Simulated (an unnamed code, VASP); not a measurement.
ZnO in VASP and in the unnamed code

INCAR

```
PREC     = Accurate       # precision mode
ENCUT    = 1340           # plane-wave cutoff, eV
EDIFF    = 1E-6           # SCF threshold, eV
ISMEAR   = -1             # smearing method
SIGMA    = 0.05           # smearing width, eV
LREAL    = False          # projectors in reciprocal space
LASPH    = True           # aspherical terms in the spheres
NELM     = 120            # most SCF steps
ALGO     = Normal         # electronic algorithm
ISIF     = 2              # what is computed and relaxed
LWAVE    = False          # write WAVECAR
LCHARG   = True           # write CHGCAR
GGA      = RE             # functional
IVDW     = 13             # dispersion correction
LELF     = True           # ELF
LVHAR    = True         
NBANDS   = 26             # bands
GGA_COMPAT= False
```

Contents of KPOINTS:

```
regular mesh
0
Gamma
  9 9 5
```

File POSCAR:

```
ZnO
1.0
    3.2493080000      0.0000000000      0.0000000000
   -1.6246540000      2.8139832727      0.0000000000
    0.0000000000      0.0000000000      5.2057090000
Zn O
2 2
Direct
    0.6666666667      0.3333333333      0.0000000000
    0.3333333333      0.6666666667      0.5000000000
    0.3333333333      0.6666666667      0.8790100000
    0.6666666667      0.3333333333      0.3790100000
```

input.yaml

```yaml
crystal:
  lattice:
    - [3.249308, 0.0, 0.0]
    - [-1.624654, 2.8139832727, 0.0]
    - [0.0, 0.0, 5.205709]
  atoms:
    - { symbol: Zn, position: [0.6666666667, 0.3333333333, 0.0] }
    - { symbol: Zn, position: [0.3333333333, 0.6666666667, 0.5] }
    - { symbol: O, position: [0.3333333333, 0.6666666667, 0.87901] }
    - { symbol: O, position: [0.6666666667, 0.3333333333, 0.37901] }
hamiltonian:
  xc: revpbe
  pseudopotentials: { kind: paw }
  dispersion: d4
kpoints:
  mp_grid: { grid: [9, 9, 5] }
scf:
  occupations: { method: fermi_dirac, width: 0.05 }
output:
  forces: true
  stress: true
  eigenvalues: true
```

Alike in both runs: task single point; functional revPBE; dispersion D4; k mesh 9 × 9 × 5; occupations fermi-dirac, width 0.05 eV; no spin polarisation.

|  | VASP | unnamed code |
| --- | --- | --- |
| version | VASP 6.6.1 | unnamed code |
| potentials or method | VASP PAW PBE potentials, release 64 (Zn, O_h) | unnamed-code PAW |
| plane-wave cutoff (eV) | 1340 | 420 |
| valence electrons in the cell | 36 | 36 |

|  | VASP | unnamed code | unnamed code less VASP |
| --- | --- | --- | --- |
| gap on the k mesh at the Fermi level (eV) | 0.86 | 0.88 | +0.019 |
| least direct gap on the mesh (eV) | 0.86 | 0.88 | +0.019 |
| pressure (GPa) | 2.0 | 1.1 | -0.96 |
| traceless stress, the component that is largest in VASP (GPa) | 1.20 | 1.18 | -0.027 |
| rms of the force components (eV/Å) | 0.041 | 0.039 | -0.0013 |

VASP's potentials were made for PBE, not for revPBE. Atom by atom the forces differ by 0.001 eV/Å (rms over components).

Noted on the unnamed code's run: odd divisions of the mesh miss points on the zone boundary, where band edges often lie, so the gap on the mesh can be too wide.

How long it took:

- unnamed code: 2.3 s of wall time on 2 threads of an Arm Neoverse V1, started by `dft run input.yaml --threads 2 --pin off --max-ram 5120MiB --backend cpu --events-out ev --progress --plain --runs-dir out`.

Each time is that of a single run on a shared host, so it is rough. A run may also have computed things that aren't shown. The unnamed code was a development build.
